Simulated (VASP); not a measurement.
# Cr2SiGe2RuO12 in VASP: a series of runs

Cr2SiGe2RuO12 is run at these levels: PBE; tasks: single point.

Program: VASP 6.6.1. These are calculated values, not measurements. Logs are shortened: lines on timing, memory, paths and dates and some standing lists are left out, and cuts for length are marked.

## 1. The cell of the first run

The typed cell holds 18 atoms: a = 5.302 Å, b = 5.303 Å, c = 6.932 Å, α = 72.59°, β = 72.59°, γ = 72.49°.

## 2. Single point, PBE, collinear spin, ferromagnetic start

Contents of INCAR:

```
ALGO = Normal
EDIFF = 1E-6
ENCUT = 520
GGA = PE
ISIF = 2
ISMEAR = 0
ISPIN = 2
ISYM = 0
LASPH = T
LCHARG = F
LMAXMIX = 4
LORBIT = 11
LREAL = Auto
LWAVE = F
MAGMOM = 0 0 0 0 0 0 0 0 0 0 0 0 0 -3 -3 0 0 0
NBANDS = 90
NELM = 150
PREC = Accurate
SIGMA = 0.1
```

Contents of KPOINTS:

```
Automatic mesh
0
Gamma
  3 3 2
  0 0 0.5
```

Contents of POSCAR:

```
Cr2SiGe2RuO12
1.0
    0.0076768320     -4.4261184538      2.9198954262
   -4.4261694934      0.0076721710      2.9198882554
   -4.4362766100     -4.4362162484     -2.9472410056
O Si Cr Ge Ru
12 1 2 2 1
Direct
    0.2259342272      0.2251277258      0.4676951792
    0.5711201024      0.5703095323      0.1269652719
    0.9006251250      0.8998118098      0.8037429244
    0.0921121034      0.0913218711      0.1989887297
    0.4409200591      0.4401392809      0.8586699314
    0.7684898192      0.7677439368      0.5406215027
    0.6558191797      0.0293836893      0.1562077129
    0.9678332765      0.3443162924      0.8450686309
    0.3066320769      0.6912755756      0.4962989771
    0.0301920591      0.6550004590      0.1562392323
    0.3450708672      0.9670663509      0.8450793730
    0.6920652141      0.3058751201      0.4962961791
    1.0027512613      0.0019841396      0.9951696551
    0.3314410114      0.3306779733      0.6672511579
    0.6669939891      0.6661971194      0.3297368922
    0.6702799607      0.6695770034      0.8318454880
    0.9973723946      0.9966024437      0.5012593091
    0.3342498059      0.3334508227      0.1616296480
```

Potentials or basis: VASP PAW PBE potentials, release 64 (O, Si, Cr_pv, Ge_d, Ru_pv).

Started as:

```
$ cat potpaw_PBE.64/O/POTCAR potpaw_PBE.64/Si/POTCAR potpaw_PBE.64/Cr_pv/POTCAR potpaw_PBE.64/Ge_d/POTCAR potpaw_PBE.64/Ru_pv/POTCAR > POTCAR
$ mpirun -np 1 vasp_std > vasp.out
```

OUTCAR:

```text
EDIFF = 1E-6
   ENCUT = 520
   GGA = PE
   ISIF = 2
   ISMEAR = 0
   ISPIN = 2
   ISYM = 0
   LASPH = T
   LORBIT = 11
   LREAL = Auto
   NELM = 150
   PREC = Accurate

 ion  position               nearest neighbor table
   1  0.226  0.225  0.468-  17 1.88  14 1.91  18 1.98
   2  0.571  0.570  0.127-  15 1.87  16 1.90  18 1.95
   3  0.901  0.900  0.804-  13 1.84  16 1.91  17 1.95
   4  0.092  0.091  0.199-  13 1.84  17 1.95  18 1.99
   5  0.441  0.440  0.859-  14 1.89  16 1.90  18 1.95
   6  0.768  0.768  0.541-  17 1.87  16 1.88  15 1.96
   7  0.656  0.029  0.156-  13 1.83  15 1.94  18 1.96
   8  0.968  0.344  0.845-  13 1.79  14 1.95  16 1.96
   9  0.307  0.691  0.496-  15 1.90  14 1.91  17 1.93
  10  0.030  0.655  0.156-  13 1.83  15 1.94  18 1.96
  11  0.345  0.967  0.845-  13 1.79  14 1.95  16 1.96
  12  0.692  0.306  0.496-  15 1.90  14 1.91  17 1.93
  13  0.003  0.002  0.995-  11 1.79   8 1.79   7 1.83  10 1.83   4 1.84   3 1.84  14 2.89  15 2.95

  14  0.331  0.331  0.667-   5 1.89   1 1.91   9 1.91  12 1.91   8 1.95  11 1.95  13 2.89  15 2.95

  15  0.667  0.666  0.330-   2 1.87  12 1.90   9 1.90  10 1.94   7 1.94   6 1.96  13 2.95  14 2.95

  16  0.670  0.670  0.832-   6 1.88   5 1.90   2 1.90   3 1.91  11 1.96   8 1.96  17 2.88  18 2.93

  17  0.997  0.997  0.501-   6 1.87   1 1.88  12 1.93   9 1.93   4 1.95   3 1.95  16 2.88  18 2.97

  18  0.334  0.333  0.162-   2 1.95   5 1.95  10 1.96   7 1.96   1 1.98   4 1.99  16 2.93  17 2.97

IMPORTANT INFORMATION: All symmetrisations will be switched off!
NOSYMM: (Re-)initialisation of all symmetry stuff for point group C_1.

----------------------------------------------------------------------------------------

                                     Primitive cell

  volume of cell :     172.6042

  direct lattice vectors                    reciprocal lattice vectors
     0.007676832 -4.426118454  2.919895426     0.074915010 -0.150624510  0.113957152
    -4.426169493  0.007672171  2.919888255    -0.150622802  0.074916136  0.113957505
    -4.436276610 -4.436216248 -2.947241006    -0.075004980 -0.075006106 -0.113500678

  length of vectors
     5.302487416  5.302526065  6.931579496     0.203190143  0.203189490  0.155351431

  position of ions in fractional coordinates (direct lattice)
     0.225934227  0.225127726  0.467695179
     0.571120102  0.570309532  0.126965272
     0.900625125  0.899811810  0.803742924
     0.092112103  0.091321871  0.198988730
     0.440920059  0.440139281  0.858669931
     0.768489819  0.767743937  0.540621503
[... 10 lines left out ...]
     0.997372395  0.996602444  0.501259309
     0.334249806  0.333450823  0.161629648

  ion indices of the primitive-cell ions
   primitive index   ion index
                 1           1
                 2           2
                 3           3
                 4           4
                 5           5
                 6           6
[... 10 lines left out ...]
                17          17
                18          18

----------------------------------------------------------------------------------------

 KPOINTS: Automatic mesh

Automatic generation of k-mesh.
 Grid dimensions read from file:
 generate k-points for:    3    3    2

 Generating k-lattice:

  Cartesian coordinates                     Fractional coordinates (reciprocal lattice)
     0.024971670 -0.050208170  0.037985717     0.333333333  0.000000000  0.000000000
    -0.050207601  0.024972045  0.037985835     0.000000000  0.333333333  0.000000000
    -0.037502490 -0.037503053 -0.056750339     0.000000000 -0.000000000  0.500000000

  Length of vectors
     0.067730048  0.067729830  0.077675715

  Shift w.r.t. Gamma in fractional coordinates (k-lattice)
     0.000000000  0.000000000  0.500000000

 Subroutine IBZKPT returns following result:
 ===========================================

 Found      9 irreducible k-points:

 Following reciprocal coordinates:
            Coordinates               Weight
 -0.000000  0.000000  0.250000      2.000000
  0.333333  0.000000  0.250000      2.000000
  0.000000 -0.333333 -0.250000      2.000000
 -0.333333 -0.000000  0.250000      2.000000
  0.000000  0.333333 -0.250000      2.000000
  0.333333  0.333333  0.250000      2.000000
 -0.333333  0.333333  0.250000      2.000000
 -0.333333  0.333333 -0.250000      2.000000
 -0.333333 -0.333333  0.250000      2.000000
   k-points           NKPTS =      9   k-points in BZ     NKDIM =      9   number of bands    NBANDS=     90
   number of dos      NEDOS =    301   number of ions     NIONS =     18
   total plane-waves  NPLWV =  86400
   dimension x,y,z NGX =    40 NGY =   40 NGZ =   54
   dimension x,y,z NGXF=    80 NGYF=   80 NGZF=  108
   ions per type =              12   1   2   2   1
   NGX,Y,Z   is equivalent  to a cutoff of  12.54, 12.54, 12.95 a.u.
   NGXF,Y,Z  is equivalent  to a cutoff of  25.08, 25.08, 25.90 a.u.
 SYSTEM =  unknown system
   PREC   = accura    normal or accurate (medium, high low for compatibility)
   ISTART =      0    job   : 0-new  1-cont  2-samecut
   ICHARG =      2    charge: 1-file 2-atom 10-const
   ISPIN  =      2    spin polarized calculation?
   LNONCOLLINEAR =      F non collinear calculations
   LSORBIT =      F    spin-orbit coupling
   LASPH  =      T    aspherical Exc in radial PAW
   ENCUT  =  520.0 eV  38.22 Ry    6.18 a.u.   9.86  9.86 12.89*2*pi/ulx,y,z
   NELM   =    150;   NELMIN=  2; NELMDL= -5     # of ELM steps
   EDIFF  = 0.1E-05   stopping-criterion for ELM
   LREAL  =      T    real-space projection
   EDIFFG = 0.1E-04   stopping-criterion for IOM
   NSW    =      0    number of steps for IOM
   IBRION =     -1    ionic relax: 0-MD 1-quasi-New 2-CG
   NFREE  =      0    steps in history (QN), initial steepest desc. (CG)
   ISIF   =      2    stress and relaxation
   ISYM   =      0    0-nonsym 1-usesym 2-fastsym
   POTIM  = 0.5000    time-step for ionic-motion
   TEBEG  =    0.0;   TEEND  =   0.0 temperature during run
   PSTRESS=    0.0 pullay stress
   NELECT =     142.0000    total number of electrons
   NUPDOWN=      -1.0000    fix difference up-down
   EMIN   =  10.00;   EMAX   =-10.00  energy-range for DOS
   EFERMI =   0.00;   METHOD = LEGACY
   ISMEAR =     0;   SIGMA  =   0.10  broadening in eV -4-tet -1-fermi 0-gaus
   EFERMI_NEDOS =   21; number of points for ismear=-14 and -15
   IALGO  =     38    algorithm
   IMIX   =      4    mixing-type and parameters
     AMIX     =   0.40;   BMIX     =  1.00
     AMIX_MAG =   1.60;   BMIX_MAG =  1.00
  volume/ion in A,a.u.               =       9.59        64.71
  Fermi-wavevector in a.u.,A,eV,Ry     =   1.533983  2.898807 32.015916  2.353103
  Thomas-Fermi vector in A             =   2.640974
   LORBIT       =     11    0 simple, 1 ext, 2 COOP (PROOUT), +10 PAW based schemes
   GGA     = PE    functional components
   LHFCALC =     F    Hartree Fock is set to
   AEXX    =    0.0000 exact exchange contribution
   IVDW    =     0    specifies the selected vdW correction
   LEPSILON=     F    determine dielectric tensor
   LRPA    =     F    only Hartree local field effects (RPA)
 spin polarized calculation
 Gauss-broadening in eV      SIGMA  =   0.10
  energy-cutoff  :      520.00
  volume of cell :      172.60
 maximum number of plane-waves:      4663
   NGX = 19   NGY = 19   NGZ = 25

 number of electron     141.9999995 magnetization      -3.0349952

 Free energy of the ion-electron system (eV)
  ---------------------------------------------------
  ext. energy  EPLUGINS =         0.00000000
  ---------------------------------------------------
  free energy    TOTEN  =      -133.58703803 eV

  energy without entropy =     -133.56768666  energy(sigma->0) =     -133.57736235

 E-fermi :   6.1684     XC(G=0): -11.9174

 val. band max:        6.1481630958   @ k =   0.0000  -0.3333  -0.2500
 cond. band min:       6.1904625690   @ k =  -0.0000   0.0000   0.2500
 fundamental gap:      0.0422994732
 Fermi energy:         6.1683910535

 spin component 1

 k-point     1 :      -0.0000    0.0000    0.2500
  band No.  band energies     occupation
      1     -38.0686      1.00000
      2     -37.5382      1.00000
      3     -37.3119      1.00000
      4     -36.7289      1.00000
      5     -36.6215      1.00000
      6     -36.3569      1.00000
[... 763 lines left out ...]
     82      10.4075      0.00000
     83      10.9386      0.00000
 Fermi energy:         6.1683910535

 spin component 2

 k-point     1 :      -0.0000    0.0000    0.2500
  band No.  band energies     occupation
      1     -38.6346      1.00000
      2     -38.5922      1.00000
      3     -38.5735      1.00000
      4     -38.5376      1.00000
      5     -38.5099      1.00000
      6     -38.4516      1.00000
[... 763 lines left out ...]
     82      10.3729      0.00000
     83      10.8038      0.00000
 [bands above 83 left out]

------------------------ aborting loop because EDIFF is reached ----------------------------------------

  FORCE on cell =-STRESS in cart. coord.  units (eV):
  Direction    XX          YY          ZZ          XY          YZ          ZX
  --------------------------------------------------------------------------------------
  -------------------------------------------------------------------------------------
  Total        0.3153825      0.3140994      0.6813668      0.0516704     -0.0114294     -0.0215562
  in kB        2.9274993      2.9155897      6.3247046      0.4796244     -0.1060923     -0.2000931
  external PRESSURE =       4.0559312 kB  Pullay stress =       0.0000000 kB

 VOLUME and BASIS-vectors are now :
 -----------------------------------------------------------------------------
  energy-cutoff  :      520.00
  volume of cell :      172.60
      direct lattice vectors                 reciprocal lattice vectors
     0.007676832 -4.426118454  2.919895426     0.074915010 -0.150624510  0.113957152
    -4.426169493  0.007672171  2.919888255    -0.150622802  0.074916136  0.113957505
    -4.436276610 -4.436216248 -2.947241006    -0.075004980 -0.075006106 -0.113500678

 POSITION                                       TOTAL-FORCE (eV/Angst)
 -----------------------------------------------------------------------------------
     -3.06954     -3.07308     -0.06136         0.018353      0.016666     -0.007289
     -3.08316     -3.08672      2.95865         0.018847      0.017295      0.010306
     -7.54143     -7.54495      2.88826        -0.018906     -0.017339     -0.001943
     -1.28627     -1.28976     -0.05086         0.015237      0.015938     -0.005699
     -5.75404     -5.75743      0.04189        -0.018300     -0.015817      0.007073
     -5.79061     -5.79385      2.89229        -0.005637     -0.004956     -0.001216
[... 10 lines left out ...]
     -6.62720     -6.63054      4.34486         0.004385      0.004030     -0.000745
     -2.19038     -2.19390      1.47325        -0.005431     -0.006373     -0.013617
 -----------------------------------------------------------------------------------
    total drift:                               -0.001798     -0.002506     -0.014636

  FREE ENERGIE OF THE ION-ELECTRON SYSTEM (eV)
  ---------------------------------------------------
  free  energy   TOTEN  =      -133.5870380327 eV

  energy  without entropy=     -133.5676866642  energy(sigma->0) =     -133.57736235

 total charge

# of ion       s       p       d       tot
------------------------------------------
    1        1.566   3.484   0.000   5.050
    2        1.569   3.482   0.000   5.052
    3        1.555   3.542   0.000   5.097
    4        1.560   3.502   0.000   5.062
    5        1.567   3.487   0.000   5.054
    6        1.562   3.524   0.000   5.086
[... 10 lines left out ...]
   17        0.926   1.098  10.408  12.432
   18        0.358   6.382   5.753  12.494
--------------------------------------------------
tot         22.253  64.308  34.599 121.161

 magnetization (x)

# of ion       s       p       d       tot
------------------------------------------
    1        0.002   0.068   0.000   0.070
    2        0.002   0.053   0.000   0.054
    3       -0.001   0.006   0.000   0.006
    4       -0.000   0.016   0.000   0.016
    5        0.002   0.072   0.000   0.074
    6        0.000   0.006   0.000   0.007
[... 10 lines left out ...]
   17       -0.009  -0.011  -0.003  -0.023
   18        0.002   0.002   0.675   0.680
--------------------------------------------------
tot         -0.043   0.386  -3.315  -2.972
```

Wall time 12 min (1 thread of Intel Xeon (Emerald Rapids), shared host); peak memory 0.47 GiB.

What came out:

* Free energy: -133.5870 eV
* Pressure: 0.4 GPa
* Largest force: 0.056 eV/Å
* Net moment: -3.03 μB per cell
* Site moments: O +0.07, +0.05, +0.01, +0.02, +0.04, +0.06 (each value once); Si -0.01; Cr -2.05, -2.01; Ge -0.01, -0.02; Ru +0.68 μB
* Valence electrons inside the program's atomic spheres: O 5.05, 5.10, 5.06, 5.09 (each value once); Si 1.39; Cr 10.80, 10.81; Ge 12.43; Ru 12.49

Forces in eV/Å, atoms in the order of the input:
```
O    0.018  0.017 -0.007
O    0.019  0.017  0.010
O   -0.019 -0.017 -0.002
O    0.015  0.016 -0.006
O   -0.018 -0.016  0.007
O   -0.006 -0.005 -0.001
O   -0.025  0.019  0.037
O   -0.023  0.029 -0.023
O   -0.039  0.038  0.002
O    0.017 -0.023  0.037
O    0.029 -0.023 -0.024
O    0.039 -0.040  0.000
Si   0.000 -0.001  0.003
Cr   0.001  0.002 -0.017
Cr  -0.017 -0.018 -0.014
Ge   0.010  0.006  0.012
Ge   0.004  0.004 -0.001
Ru  -0.005 -0.006 -0.014
```

Stress tensor (GPa, compression positive):
```
 0.29  0.05 -0.02
 0.05  0.29 -0.01
-0.02 -0.01  0.63
```

Caveat: the k points lie up to 0.49 Å⁻¹ apart; semilocal functionals often make such compounds metallic where correlation or magnetic order opens a gap, which also shifts bond lengths; the run started ferromagnetic, and an antiferromagnetic order may lie lower in energy. With open d or f shells a metallic result of PBE can be an artefact of self-interaction; +U or a hybrid may open a gap.

## 3. Single point, PBE, collinear spin, ferrimagnetic start

Contents of INCAR:

```
  ALGO = Normal
  EDIFF = 1E-7
  ENCUT = 520
  GGA = PE
  ISIF = 2
  ISMEAR = 0
  ISPIN = 2
  ISYM = 0
  KPAR = 4
  LASPH = T
  LCHARG = T
  LMAXMIX = 4
  LORBIT = 11
  LREAL = Auto
  LVHAR = T
  LWAVE = F
  MAGMOM = 0 0 0 0 0 0 0 0 0 0 0 0 0 1.67 1.89 0 0 -1.05
  NBANDS = 90
  NELM = 150
  PREC = Accurate
  SIGMA = 0.1
```

Contents of KPOINTS:

```
k-points
0
Gamma
  4 4 3
```

Contents of POSCAR:

```
Cr2SiGe2RuO12
1.0
    0.0132609161     -4.4914832785      2.8682455086
   -4.4918495657      0.0132579964      2.8682430379
   -4.4613267565     -4.4609449871     -2.8416779329
O Si Cr Ge Ru
12 1 2 2 1
Direct
    0.2248243689      0.2257795003      0.4715394235
    0.5781120906      0.5791719154      0.1121256086
    0.8887524682      0.8897249686      0.7954158134
    0.1079648275      0.1091523326      0.2021243476
    0.4436932829      0.4449126833      0.8685604277
    0.7596088293      0.7608109730      0.5485759804
    0.6385602799      0.0306175694      0.1729191434
    0.9536587635      0.3921078996      0.8277256877
    0.3014527737      0.6882210025      0.4974564784
    0.0294833360      0.6397130249      0.1730337517
    0.3910551294      0.9548392527      0.8277794512
    0.6872419774      0.3025257207      0.4975149459
    0.6657248180      0.6668322481      0.8325253409
    0.3193885409      0.3204095311      0.6783702127
    0.3394769846      0.3406425192      0.1672191491
    0.6610439168      0.6621788462      0.3373019304
    0.9942050098      0.9952239280      0.5008677158
    0.0091385839      0.0102726033      0.9926718967
```

Potentials or basis: VASP PAW PBE potentials, release 64 (O, Si, Cr_pv, Ge_d, Ru_pv).

Started as:

```
$ cat potpaw_PBE.64/O/POTCAR potpaw_PBE.64/Si/POTCAR potpaw_PBE.64/Cr_pv/POTCAR potpaw_PBE.64/Ge_d/POTCAR potpaw_PBE.64/Ru_pv/POTCAR > POTCAR
$ mpirun -np 4 vasp_std > vasp.out
```

Run time: 16 min. Hardware: 4 MPI ranks of AMD EPYC 7R43 (Zen 3), shared host; peak memory 0.67 GiB.

Results (log left out):

- Free energy: -133.5613 eV
- Pressure: 0.5 GPa
- Largest force: 0.067 eV/Å
- Band gap on the k mesh: zero (filled and empty bands overlap)
- Net moment: 2.00 μB per cell
- Site moments: O -0.07, -0.02, -0.05, -0.08, -0.06, -0.01, -0.10, -0.09, -0.00 (each value once); Si +0.01; Cr +1.83, +2.08; Ge +0.01, +0.02; Ru -1.29 μB
- Valence electrons inside the program's atomic spheres: O 5.05, 5.11, 5.10, 5.06, 5.07, 5.12, 5.04 (each value once); Si 1.42; Cr 10.80, 10.81; Ge 12.42, 12.44; Ru 12.45

Forces in eV/Å, atoms in the order of the input:
```
O   -0.002 -0.003 -0.057
O   -0.033 -0.032  0.043
O   -0.006 -0.007 -0.014
O    0.019  0.018 -0.034
O    0.001  0.001  0.061
O    0.002  0.002 -0.007
O    0.019 -0.021  0.004
O   -0.015  0.015 -0.036
O   -0.022  0.024  0.010
O   -0.019  0.019  0.008
O    0.020 -0.018 -0.040
O    0.019 -0.018  0.008
Si   0.015  0.015 -0.017
Cr  -0.013 -0.008  0.065
Cr   0.001 -0.001  0.013
Ge   0.001 -0.002 -0.018
Ge   0.004  0.006  0.018
Ru   0.010  0.010 -0.009
```

Stress tensor (GPa, compression positive):
```
 0.37 -0.03  0.03
-0.03  0.37  0.03
 0.03  0.03  0.64
```

Levels at points of the mesh, in eV from the Fermi level:
Spin up:
```
           k point  band 68  band 69  band 70  band 71  band 72  band 73  band 74  band 75  band 76  band 77
(0.00, 0.00, 0.00)    -0.92    -0.88    -0.83    -0.58    -0.22    -0.06     0.20     0.21     0.73     1.94
(0.50, 0.00, 0.00)    -1.24    -0.98    -0.83    -0.57    -0.52     0.25     0.44     0.66     0.81     1.90
(0.00, 0.50, 0.00)    -1.24    -0.98    -0.83    -0.57    -0.52     0.25     0.44     0.66     0.81     1.90
(0.50, 0.50, 0.00)    -1.56    -0.97    -0.84    -0.42     0.17     0.18     0.37     0.48     0.97     1.68
```
Spin down:
```
           k point  band 67  band 68  band 69  band 70  band 71  band 72  band 73  band 74
(0.00, 0.00, 0.00)    -1.48    -0.94    -0.90    -0.65     1.07     1.13     1.47     1.63
(0.50, 0.00, 0.00)    -1.43    -1.31    -0.89    -0.36     1.15     1.32     1.49     1.65
(0.00, 0.50, 0.00)    -1.43    -1.31    -0.89    -0.35     1.15     1.32     1.49     1.65
(0.50, 0.50, 0.00)    -1.66    -1.65    -0.45    -0.40     1.20     1.30     1.55     1.66
```

Caveat: semilocal functionals often make such compounds metallic where correlation or magnetic order opens a gap, which also shifts bond lengths.

The gap in the log of VASP goes by the Fermi energy; the results here count the filled bands.